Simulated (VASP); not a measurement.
# BP in VASP: notebook

The runs below take BP through relaxation of cell and atoms, single point, with PBEsol.

Everything below comes from runs of VASP 6.6.1. Logs are shortened: lines on timing, memory, paths and dates and some standing lists are left out, and cuts for length are marked.

## 1. The cell of the first run

The structure is cubic, space group F-43m (No. 216). Conventional cell: a = 4.532 Å, b = 4.532 Å, c = 4.532 Å, α = 90.00°, β = 90.00°, γ = 90.00°. B (site symmetry -43m) has 4 P at 1.96 Å within 2.6 Å. Within 2.6 Å of P (site symmetry -43m) lie 4 B at 1.96 Å.

## 2. Relaxation of cell and atoms, PBEsol

INCAR reads:

```
SYSTEM = BP
PREC = Accurate
ENCUT = 600
EDIFF = 1E-7
ISMEAR = 0
SIGMA = 0.02
LREAL = .False.
LASPH = .True.
NELM = 60
ALGO = Normal
ISIF = 3
LWAVE = .False.
LCHARG = .False.
GGA = PS
IBRION = 2
NSW = 100
EDIFFG = -0.005
```

KPOINTS reads:

```
regular mesh
0
Gamma
  10 10 10
  0 0 0
```

POSCAR reads:

```
BP
1.0
    0.0000000000      2.2660723845      2.2660723845
    2.2660723845      0.0000000000      2.2660723845
    2.2660723845      2.2660723845      0.0000000000
B P
1 1
Direct
    0.0000000000      0.0000000000      0.0000000000
    0.2500000000      0.2500000000      0.2500000000
```

Potentials or basis: VASP PAW PBE potentials, release 64 (B, P).

Started as:

```
cat potpaw_PBE.64/B/POTCAR potpaw_PBE.64/P/POTCAR > POTCAR
mpirun -np 1 vasp_std > vasp.out
```

OUTCAR:

```text
SYSTEM = BP
   PREC = Accurate
   ENCUT = 600
   EDIFF = 1E-7
   ISMEAR = 0
   LREAL = .False.
   LASPH = .True.
   NELM = 60
   ISIF = 3
   GGA = PS
   IBRION = 2
   NSW = 100
   EDIFFG = -0.005

 ion  position               nearest neighbor table
   1  0.000  0.000  0.000-   2 1.96   2 1.96   2 1.96   2 1.96
   2  0.250  0.250  0.250-   1 1.96   1 1.96   1 1.96   1 1.96

  LATTYP: Found a face centered cubic cell.
 ALAT       =     4.5321447690

  Lattice vectors:

 A1 = (   0.0000000000,   2.2660723845,   2.2660723845)
 A2 = (   2.2660723845,   0.0000000000,   2.2660723845)
 A3 = (   2.2660723845,   2.2660723845,   0.0000000000)

Analysis of symmetry for initial positions (statically):
=====================================================================
 Subroutine PRICEL returns:
 Original cell was already a primitive cell.

 Routine SETGRP: Setting up the symmetry group for a
 face centered cubic supercell.

 Subroutine GETGRP returns: Found 24 space group operations
 (whereof 24 operations were pure point group operations)
 out of a pool of 48 trial point group operations.

The static configuration has the point symmetry T_d .

Analysis of symmetry for dynamics (positions and initial velocities):
=====================================================================
 Subroutine PRICEL returns:
 Original cell was already a primitive cell.

 Routine SETGRP: Setting up the symmetry group for a
 face centered cubic supercell.

 Subroutine GETGRP returns: Found 24 space group operations
 (whereof 24 operations were pure point group operations)
 out of a pool of 48 trial point group operations.

The dynamic configuration has the point symmetry T_d .

 Subroutine INISYM returns: Found 24 space group operations
 (whereof 24 operations are pure point group operations),
 and found     1 'primitive' translations

----------------------------------------------------------------------------------------

                                     Primitive cell

  volume of cell :      23.2729

  direct lattice vectors                    reciprocal lattice vectors
     0.000000000  2.266072385  2.266072385    -0.220646085  0.220646085  0.220646085
     2.266072385  0.000000000  2.266072385     0.220646085 -0.220646085  0.220646085
     2.266072385  2.266072385  0.000000000     0.220646085  0.220646085 -0.220646085

  length of vectors
     3.204710299  3.204710299  3.204710299     0.382170230  0.382170230  0.382170230

  position of ions in fractional coordinates (direct lattice)
     0.000000000  0.000000000  0.000000000
     0.250000000  0.250000000  0.250000000

  ion indices of the primitive-cell ions
   primitive index   ion index
                 1           1
                 2           2

----------------------------------------------------------------------------------------

 KPOINTS: regular mesh

Automatic generation of k-mesh.
 Grid dimensions read from file:
 generate k-points for:   10   10   10

 Generating k-lattice:

  Cartesian coordinates                     Fractional coordinates (reciprocal lattice)
    -0.022064609  0.022064609  0.022064609     0.100000000  0.000000000  0.000000000
     0.022064609 -0.022064609  0.022064609     0.000000000  0.100000000  0.000000000
     0.022064609  0.022064609 -0.022064609     0.000000000  0.000000000  0.100000000

  Length of vectors
     0.038217023  0.038217023  0.038217023

  Shift w.r.t. Gamma in fractional coordinates (k-lattice)
     0.000000000  0.000000000  0.000000000

 Subroutine IBZKPT returns following result:
 ===========================================

 Found     47 irreducible k-points:

 Following reciprocal coordinates:
            Coordinates               Weight
  0.000000  0.000000  0.000000      1.000000
  0.100000  0.000000  0.000000      8.000000
  0.200000  0.000000  0.000000      8.000000
  0.300000  0.000000  0.000000      8.000000
  0.400000  0.000000  0.000000      8.000000
  0.500000  0.000000  0.000000      4.000000
[... 16 lines left out ...]
  0.300000  0.300000  0.000000      6.000000
  0.400000  0.300000  0.000000     24.000000
 [... further k-points ...]
   k-points           NKPTS =     47   k-points in BZ     NKDIM =     47   number of bands    NBANDS=      8
   number of dos      NEDOS =    301   number of ions     NIONS =      2
   total plane-waves  NPLWV =  21952
   dimension x,y,z NGX =    28 NGY =   28 NGZ =   28
   dimension x,y,z NGXF=    56 NGYF=   56 NGZF=   56
   ions per type =               1   1
   NGX,Y,Z   is equivalent  to a cutoff of  14.53, 14.53, 14.53 a.u.
   NGXF,Y,Z  is equivalent  to a cutoff of  29.05, 29.05, 29.05 a.u.
 SYSTEM =  BP
   PREC   = accura    normal or accurate (medium, high low for compatibility)
   ISTART =      0    job   : 0-new  1-cont  2-samecut
   ICHARG =      2    charge: 1-file 2-atom 10-const
   ISPIN  =      1    spin polarized calculation?
   LNONCOLLINEAR =      F non collinear calculations
   LSORBIT =      F    spin-orbit coupling
   LASPH  =      T    aspherical Exc in radial PAW
   ENCUT  =  600.0 eV  44.10 Ry    6.64 a.u.   6.40  6.40  6.40*2*pi/ulx,y,z
   NELM   =     60;   NELMIN=  2; NELMDL= -5     # of ELM steps
   EDIFF  = 0.1E-06   stopping-criterion for ELM
   LREAL  =      F    real-space projection
   EDIFFG = -.5E-02   stopping-criterion for IOM
   NSW    =    100    number of steps for IOM
   IBRION =      2    ionic relax: 0-MD 1-quasi-New 2-CG
   NFREE  =      1    steps in history (QN), initial steepest desc. (CG)
   ISIF   =      3    stress and relaxation
   ISYM   =      2    0-nonsym 1-usesym 2-fastsym
   POTIM  = 0.5000    time-step for ionic-motion
   TEBEG  =    0.0;   TEEND  =   0.0 temperature during run
   PSTRESS=    0.0 pullay stress
   NELECT =       8.0000    total number of electrons
   NUPDOWN=      -1.0000    fix difference up-down
   EMIN   =  10.00;   EMAX   =-10.00  energy-range for DOS
   EFERMI =   0.00;   METHOD = LEGACY
   ISMEAR =     0;   SIGMA  =   0.02  broadening in eV -4-tet -1-fermi 0-gaus
   EFERMI_NEDOS =   21; number of points for ismear=-14 and -15
   IALGO  =     38    algorithm
   IMIX   =      4    mixing-type and parameters
     AMIX     =   0.40;   BMIX     =  1.00
     AMIX_MAG =   1.60;   BMIX_MAG =  1.00
  volume/ion in A,a.u.               =      11.64        78.53
  Fermi-wavevector in a.u.,A,eV,Ry     =   1.146800  2.167138 17.893708  1.315150
  Thomas-Fermi vector in A             =   2.283483
   LORBIT       =      0    0 simple, 1 ext, 2 COOP (PROOUT), +10 PAW based schemes
   GGA     = PS    functional components
   LHFCALC =     F    Hartree Fock is set to
   AEXX    =    0.0000 exact exchange contribution
   IVDW    =     0    specifies the selected vdW correction
   LEPSILON=     F    determine dielectric tensor
   LRPA    =     F    only Hartree local field effects (RPA)
 conjugate gradient relaxation of ions
 non-spin polarized calculation
 Gauss-broadening in eV      SIGMA  =   0.02
  energy-cutoff  :      600.00
  volume of cell :       23.27
 maximum number of plane-waves:       794
 NGX is ok and might be reduce to    28
   NGX = 13   NGY = 13   NGZ = 13

--------------------------------------- Ionic step        1  -------------------------------------------

 number of electron       8.0000000 magnetization

 Free energy of the ion-electron system (eV)
  ---------------------------------------------------
  ext. energy  EPLUGINS =         0.00000000
  ---------------------------------------------------
  free energy    TOTEN  =       -13.67466720 eV

  energy without entropy =      -13.67466720  energy(sigma->0) =      -13.67466720

------------------------ aborting loop because EDIFF is reached ----------------------------------------

  FORCE on cell =-STRESS in cart. coord.  units (eV):
  Direction    XX          YY          ZZ          XY          YZ          ZX
  --------------------------------------------------------------------------------------
  -------------------------------------------------------------------------------------
  Total       -0.1771650     -0.1771650     -0.1771650      0.0000000      0.0000000      0.0000000
  in kB      -12.1965566    -12.1965566    -12.1965566      0.0000000      0.0000000      0.0000000
  external PRESSURE =     -12.1965566 kB  Pullay stress =       0.0000000 kB
[... 57 lines left out ...]
  energy  without entropy=      -13.6749448740  energy(sigma->0) =      -13.67494487

--------------------------------------- Ionic step        3  -------------------------------------------

 number of electron       8.0000000 magnetization

 Free energy of the ion-electron system (eV)
  ---------------------------------------------------
  ext. energy  EPLUGINS =         0.00000000
  ---------------------------------------------------
  free energy    TOTEN  =       -13.67531884 eV

  energy without entropy =      -13.67531884  energy(sigma->0) =      -13.67531884

 E-fermi :   7.6772     XC(G=0): -11.0930

 val. band max:        7.5379622765   @ k =   0.0000   0.0000   0.0000
 cond. band min:       8.6544298822   @ k =   0.4000   0.4000   0.0000
 fundamental gap:      1.1164676057
 Fermi energy:         7.6772291489

 k-point     1 :       0.0000    0.0000    0.0000
  band No.  band energies     occupation
      1      -8.0601      2.00000
      2       7.5380      2.00000
      3       7.5380      2.00000
      4       7.5380      2.00000
      5      10.9115      0.00000
      6      10.9115      0.00000
      7      10.9115      0.00000
      8      15.0512      0.00000
[... 243 lines left out ...]
 k-point    24 :       0.4000    0.3000    0.0000
  band No.  band energies     occupation
      1      -5.0797      2.00000
      2       1.3492      2.00000
      3       3.4067      2.00000
      4       3.9590      2.00000
      5       9.2413      0.00000
      6      11.0315      0.00000
      7      17.0652      0.00000
      8      17.0689      0.00000

 [... further k-points ...]
[... 5 lines left out ...]
  --------------------------------------------------------------------------------------
  -------------------------------------------------------------------------------------
  Total        0.0006760      0.0006760      0.0006760     -0.0000000      0.0000000     -0.0000000
  in kB        0.0468778      0.0468778      0.0468778     -0.0000000      0.0000000     -0.0000000
  external PRESSURE =       0.0468778 kB  Pullay stress =       0.0000000 kB
[... 17 lines left out ...]
  FREE ENERGIE OF THE ION-ELECTRON SYSTEM (eV)
  ---------------------------------------------------
  free  energy   TOTEN  =       -13.6753188352 eV

  energy  without entropy=      -13.6753188352  energy(sigma->0) =      -13.67531884

 reached required accuracy - stopping structural energy minimisation
```

It took 18 s on 1 thread of Intel Xeon Platinum 8488C (Sapphire Rapids), shared host; peak memory 0.15 GiB.

Results:

| Item | Value |
| --- | --- |
| Free energy | -13.6753 eV |
| Relaxed volume | 11.55 Å³/atom |
| Relaxed cell | a = 3.197 Å, b = 3.197 Å, c = 3.197 Å, α = 60.00°, β = 60.00°, γ = 60.00° |
| Space group after relaxing (to 0.05 Å) | F-43m (No. 216) |
| Energy gained by relaxing | 0.3 meV/atom |
| Ionic steps | 3 |
| Pressure after relaxing | 0.0 GPa |
| Band gap on the k mesh | 1.12 eV, indirect (least direct gap 3.37 eV) |

Step by step:
| step | energy change (eV) | largest force (eV/Å) | pressure (GPa) | volume (Å³) |
| --- | --- | --- | --- | --- |
| 1 | 0.0000 | 0.0000 | -1.22 | 23.27 |
| 2 | -0.0003 | 0.0000 | 0.95 | 22.98 |
| 3 | -0.0007 | 0.0000 | 0.00 | 23.10 |

Final structure:
```yaml
crystal:
  lattice:
    - [0.00000, 2.26054, 2.26054]
    - [2.26054, 0.00000, 2.26054]
    - [2.26054, 2.26054, 0.00000]
  atoms:
    - { symbol: B, position: [0.00000, 0.00000, 0.00000] }
    - { symbol: P, position: [0.25000, 0.25000, 0.25000] }
```

Caveat: the PAW data sets were made with another functional, which shifts forces and pressure a little. Expect the measured gap to be larger: semilocal functionals such as PBEsol lack the derivative discontinuity.

## 3. Single point, PBEsol (uniaxial strain along a: +3.0 %)

INCAR reads:

```
SYSTEM = BP
PREC = Accurate ; ENCUT = 520
EDIFF = 1E-7 ; ISMEAR = 0
SIGMA = 0.02 ; LREAL = .False.
LASPH = .True. ; NELM = 80
ALGO = Normal ; ISIF = 2
LWAVE = .False. ; LCHARG = .False.
GGA = PS ; NBANDS = 16
```

KPOINTS reads:

```
Automatic mesh
0
Gamma
  8 8 6
  0 0 0
```

POSCAR reads:

```
BP
1.0
    2.3279037773      2.3279037773      0.0000000000
   -2.2431499990      2.2431499990      0.0000000000
    0.0000000000      0.0000000000      4.4862999980
B P
2 2
Direct
    0.0000000000      0.0000000000     -0.0006711870
    0.5000000000      0.5000000000      0.4993288130
    0.5000000000      0.0000000000      0.7506711870
    0.0000000000      0.5000000000      0.2506711870
```

Potentials or basis: VASP PAW PBE potentials, release 64 (B, P).

Started as:

```
cat potpaw_PBE.64/B/POTCAR potpaw_PBE.64/P/POTCAR > POTCAR
mpirun -np 1 vasp_std > vasp.out
```

Wall time 25 s (1 thread of AMD EPYC 9R45 (Zen 5), shared host); peak memory 0.16 GiB.

The run converged. Its results:

```yaml
Free_energy: -27.2960 eV
Pressure: -2.1 GPa
Largest_force: 0.165 eV/Å
Band_gap_on_the_k_mesh: 0.74 eV
```

Forces on the atoms (eV/Å):
```
B    0.000  0.000 -0.165
B    0.000  0.000 -0.165
P    0.000  0.000  0.165
P    0.000  0.000  0.165
```

Stress tensor (GPa, compression positive):
```
-3.61 -7.11  0.00
-7.11 -3.61  0.00
 0.00  0.00  0.86
```

Levels at points of the mesh, in eV from the valence-band top:
| k point | band 6 | band 7 | band 8 | band 9 | band 10 | band 11 |
| --- | --- | --- | --- | --- | --- | --- |
| (0.00, 0.00, 0.00) | -0.24 | -0.07 | 0.00 | 0.74 | 1.52 | 2.95 |
| (0.50, 0.00, 0.00) | -5.36 | -2.02 | -2.02 | 3.73 | 3.73 | 6.44 |
| (0.00, 0.50, 0.00) | -5.21 | -2.31 | -2.31 | 3.30 | 3.30 | 6.04 |
| (0.50, 0.50, 0.00) | -4.19 | -4.15 | -4.15 | 1.20 | 1.20 | 1.51 |
| (0.00, 0.00, 0.50) | -3.19 | -2.70 | -2.70 | 1.48 | 1.48 | 4.76 |
| (0.50, 0.00, 0.50) | -1.84 | -1.63 | -1.63 | 3.87 | 3.87 | 4.55 |
| (0.00, 0.50, 0.50) | -2.10 | -1.88 | -1.88 | 3.27 | 3.27 | 4.19 |
| (0.50, 0.50, 0.50) | -5.82 | -5.64 | -5.64 | 5.33 | 5.33 | 6.74 |

Caveat: the cell differs from its parent crystal (uniaxial strain along a: +3.0 %); the PAW data sets were made with another functional, which shifts forces and pressure a little.

## 4. Single point, PBEsol (uniaxial strain along a: +3.0 %, then relaxed in part)

INCAR reads:

```
  ALGO = Normal
  EDIFF = 1E-7
  ENCUT = 520
  GGA = PS
  ISIF = 2
  ISMEAR = 0
  LASPH = T
  LCHARG = T
  LELF = T
  LREAL = F
  LVHAR = T
  LWAVE = F
  NBANDS = 16
  NELM = 100
  PREC = Accurate
  SIGMA = 0.02
```

KPOINTS reads:

```
k-points
0
Gamma
  8 8 6
```

POSCAR reads:

```
BP
1.0
    2.3279037773      2.3279037773      0.0000000000
   -2.2590650944      2.2590650944      0.0000000000
    0.0000000000      0.0000000000      4.4881522270
B P
2 2
Direct
    0.0000000000      0.0000000000     -0.0012937794
    0.5000000000      0.5000000000      0.4987062206
    0.5000000000      0.0000000000      0.7512937794
    0.0000000000      0.5000000000      0.2512937794
```

Started as:

```
cat potpaw_PBE.64/B/POTCAR potpaw_PBE.64/P/POTCAR > POTCAR
mpirun -np 1 vasp_std > vasp.out
```

Wall time 28 s (1 thread of AMD EPYC 9R45 (Zen 5), shared host); peak memory 0.16 GiB.

The run converged. Its results:

- Free energy: -27.3008 eV
- Pressure: -3.4 GPa
- Band gap on the k mesh: 0.75 eV

Stress tensor (GPa, compression positive):
```
-5.17 -5.29  0.00
-5.29 -5.17  0.00
 0.00  0.00  0.10
```

Levels at points of the mesh, in eV from the valence-band top:
```csv
k point,band 6,band 7,band 8,band 9,band 10,band 11
"(0.00, 0.00, 0.00)",-0.30,-0.07,0.00,0.75,1.42,3.02
"(0.50, 0.00, 0.00)",-5.32,-2.06,-2.06,3.64,3.64,6.32
"(0.00, 0.50, 0.00)",-5.20,-2.34,-2.34,3.26,3.26,6.06
"(0.50, 0.50, 0.00)",-4.18,-4.13,-4.13,1.20,1.20,1.50
"(0.00, 0.00, 0.50)",-3.18,-2.75,-2.75,1.43,1.43,4.73
"(0.50, 0.00, 0.50)",-1.87,-1.67,-1.67,3.74,3.74,4.61
"(0.00, 0.50, 0.50)",-2.14,-1.83,-1.83,3.24,3.24,4.23
"(0.50, 0.50, 0.50)",-5.81,-5.63,-5.63,5.33,5.33,6.75
```

Caveat: the cell differs from its parent crystal (uniaxial strain along a: +3.0 %, then relaxed in part); the PAW data sets were made with another functional, which shifts forces and pressure a little.

(Part 1 of 3 ends here.)
